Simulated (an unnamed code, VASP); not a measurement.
## Na2Sb3Ir in VASP and in the unnamed code

```
CELL_PARAMETERS angstrom
4.00340 0.00000 0.00000
0.00000 4.00340 0.00000
0.00000 0.00000 8.77398
ATOMIC_POSITIONS crystal
Sb 0.50000 0.50000 0.00000
Sb 0.00000 0.50000 0.38200
Sb 0.50000 0.00000 0.61800
Ir 0.00000 0.00000 0.00000
Na 0.00000 0.50000 0.73400
Na 0.50000 0.00000 0.26600
```

Alike in both runs: task single point; functional r2SCAN; k mesh 5 × 5 × 2; no spin polarisation.

|  | VASP | unnamed code |
| --- | --- | --- |
| version | VASP 6.6.1 | unnamed code |
| potentials or method | VASP PAW PBE potentials, release 64 (Sb, Ir, Na_pv) | PAW plane waves |
| plane-wave cutoff (eV) | 550 | 500 |
| occupations | methfessel-paxton of order 1, width 0.2429 eV | cold, width 0.2429 eV |
| valence electrons in the cell | 38 | 80 |

```csv
,VASP,unnamed code,unnamed code less VASP
gap on the k mesh at the Fermi level (eV),none,none,-
pressure (GPa),-1.6,-1.6,+0.01
rms of the force components (eV/Å),0.294,0.299,+0.0052
```

VASP's potentials were made for PBE, not for r2SCAN. A gap of «none» marks a metal or a gap that the smearing closes. VASP's potentials hold 38 valence electrons a cell and the unnamed code's 80, so a difference there can come from the potentials and not from the codes.

Spin-orbit coupling is off throughout.

Run times:

- unnamed code: 17 s of wall time on 1 thread of an Intel Xeon 6975P-C (Granite Rapids), started by `dft run input.yaml --threads 1 --pin off --max-ram 2560MiB --backend cpu --events-out ev --progress --plain --runs-dir out`.

Each time is that of a single run on a shared host, so it is rough. A time includes anything else that the run computed. The unnamed code was a development build.
